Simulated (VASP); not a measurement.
Set up this calculation in VASP 6.6.1, as the native input.

| Item | Value |
| --- | --- |
| Task | single point |
| Functional | HSE06 |
| Potentials or basis | VASP PAW PBE potentials, release 64 (Sn_d, Se) |
| Cutoff | 520 eV |
| k mesh | 6 × 6 × 2 |
| Occupations | gaussian, width 0.01 eV |
| Spin | no spin polarisation |
| Dipole correction | no |
| Grid for exact exchange (PRECFOCK) | Normal |
| Further INCAR settings | ALGO = Normal; EDIFF = 1e-06; NBANDS = 20 |
| Share of exact exchange | 0.25 |
| Screening parameter | 0.2079 1/Å |

The system is SnSe2.

```
Sn Se
1.0
     3.82516    0.00000    0.00000
    -1.91258    3.31269    0.00000
     0.00000    0.00000    6.22706
Sn Se
1 2
Direct
  0.00000 0.00000 0.00000
  0.33333 0.66667 0.25308
  0.66667 0.33333 0.74692
```

The input as run:

POSCAR

```
SnSe2
1.0
    3.8251638404      0.0000000000      0.0000000000
   -1.9125819202      3.3126890594      0.0000000000
    0.0000000000      0.0000000000      6.2270561301
Sn Se
1 2
Direct
    0.0000000000      0.0000000000      0.0000000000
    0.3333333333      0.6666666667      0.2530760434
    0.6666666667      0.3333333333      0.7469239566
```

INCAR.step1

```
SYSTEM = SnSe2
PREC = Accurate
ENCUT = 520
EDIFF = 1E-5
ISMEAR = 0
SIGMA = 0.01
LREAL = .FALSE.
LASPH = .TRUE.
NELM = 80
ALGO = Normal
ISIF = 2
LWAVE = .TRUE.
NBANDS = 20
GGA = PE
```

INCAR.step2

```
SYSTEM = SnSe2
PREC = Accurate
ENCUT = 520
EDIFF = 1E-6
ISMEAR = 0
SIGMA = 0.01
LREAL = .FALSE.
LASPH = .TRUE.
NELM = 80
ALGO = Normal
ISIF = 2
LWAVE = .FALSE.
LCHARG = .TRUE.
GGA = PE
LHFCALC = .TRUE.
HFSCREEN = 0.2079
PRECFOCK = Normal
LELF = .TRUE.
LVHAR = .TRUE.
NBANDS = 20
ISTART = 1
```

KPOINTS

```
Automatic mesh
0
G
  6 6 2
  0 0 0
```

Potentials or basis: VASP PAW PBE potentials, release 64 (Sn_d, Se).

The run is started by

```console
$ cat potpaw_PBE.64/Sn_d/POTCAR potpaw_PBE.64/Se/POTCAR > POTCAR
$ cp INCAR.step1 INCAR
$ mpirun -np 1 vasp_std > vasp.out
$ cp INCAR.step2 INCAR
$ mpirun -np 1 vasp_std > vasp.out
```

It gave:

- Pressure: 0.0 GPa
- Largest force: 0.231 eV/Å
- Band gap on the k mesh: 1.43 eV (least direct gap 1.92 eV)

Caveat: the k points lie up to 0.50 Å⁻¹ apart; the PAW data sets were made with another functional, which shifts forces and pressure a little; spin-orbit coupling is left out, which moves the levels of the heavy elements; this functional lacks dispersion, which binds layers or chains, so the pressure and a relaxed spacing across them are unreliable.

Run time: 47 min on 1 thread of AMD EPYC (Zen 3) (shared host), peak memory 0.3 GiB.
